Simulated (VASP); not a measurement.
Wanted: the native input for a VASP 6.6.1 run.

```yaml
Task: single point
Functional: PBE
Potentials_or_basis: VASP PAW PBE potentials, release 64 (Rb_sv)
Cutoff: 520 eV
k_mesh: 12 × 12 × 12
Occupations: gaussian, width 0.15 eV
Spin: no spin polarisation
Dipole_correction: no
Further_INCAR_settings: ALGO = Fast; EDIFF = 1e-06; NBANDS = 10
```

The structure of Rb lies in POSCAR:

```
Rb
1.0
   -2.9345153640      3.1329850021      2.8352805449
    2.9345153640     -3.1329850021      2.8352805449
    2.5375760877      2.7360457258     -2.8352805449
Rb
1
Direct
    0.0000000000      0.0000000000      0.0000000000
```

This cell differs from its parent crystal: engineering shear strain xy -0.1400, strain +e along x and -e along y -0.0350.

One way to write it, as run:

INCAR

```
SYSTEM = Rb
PREC = Accurate
ENCUT = 520
EDIFF = 1E-6
ISMEAR = 0
SIGMA = 0.15
LREAL = .FALSE.
LASPH = .TRUE.
NELM = 60
ALGO = Fast
ISIF = 2
LWAVE = .FALSE.
LCHARG = .FALSE.
GGA = PE
NBANDS = 10
```

KPOINTS

```
regular mesh
0
G
  12 12 12
  0 0 0
```

Potentials or basis: VASP PAW PBE potentials, release 64 (Rb_sv).

Launch:

```console
$ cat potpaw_PBE.64/Rb_sv/POTCAR > POTCAR
$ mpirun -np 1 vasp_std > vasp.out
```

It gave:

```json
{"Pressure": "0.0 GPa", "Band gap on the k mesh": "zero (an odd number of electrons rules out a gap without spin polarisation)"}
```

Caveat: the cell differs from its parent crystal (engineering shear strain xy -0.1400, strain +e along x and -e along y -0.0350).

Wall time 4.9 min on 1 thread of Intel(R) Xeon(R) Platinum 8488C (Sapphire Rapids), with other jobs on the host, peak memory 0.53 GiB.
